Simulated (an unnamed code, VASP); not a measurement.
Two plane-wave programs on AlN

```
Al N
1.0
     2.69235    0.00000    0.00000
     0.00000    2.69235    0.00000
     0.00000    0.00000    5.00326
Al N
1 1
Direct
  0.50000 0.50000 0.50000
  0.00000 0.00000 0.50000
```

Alike in both runs: functional PBE; k mesh 10 × 10 × 6; occupations gaussian, width 0.02 eV; no spin polarisation.

The unnamed code relaxed the structure, and its values are those at the end. VASP's run is a single point on that final structure, the one shown.

|  | VASP | unnamed code |
| --- | --- | --- |
| version | VASP 6.6.1 | unnamed code |
| potentials or method | VASP PAW PBE potentials, release 64 (Al, N) | scalar-relativistic, plane waves, PAW |
| plane-wave cutoff (eV) | 520 | 420 |
| valence electrons in the cell | 8 | 8 |

```csv
,VASP,unnamed code,unnamed code less VASP
gap on the k mesh at the Fermi level (eV),0.94,0.94,+0.001
least direct gap on the mesh (eV),1.89,1.88,-0.004
pressure (GPa),-0.1,0.0,+0.10
```

Time and hardware:

|  | unnamed code | VASP |
| --- | --- | --- |
| wall time | 3.1 s | not given |
| run on | 1 thread | 1 core |
| processor | Arm Neoverse V2 | Intel Xeon Platinum 8259CL (Skylake/Cascade Lake) |
| launch command | `dft run input.yaml --threads 1 --pin off --max-ram 2048MiB --backend cpu --events-out ev --progress --plain --runs-dir out` | `mpirun -np 1 vasp_std > vasp.out` |

Each run was timed once on a host shared with other jobs, which can slow it. The unnamed code's time covers its whole relaxation, of 2 steps. The unnamed code was a development build.
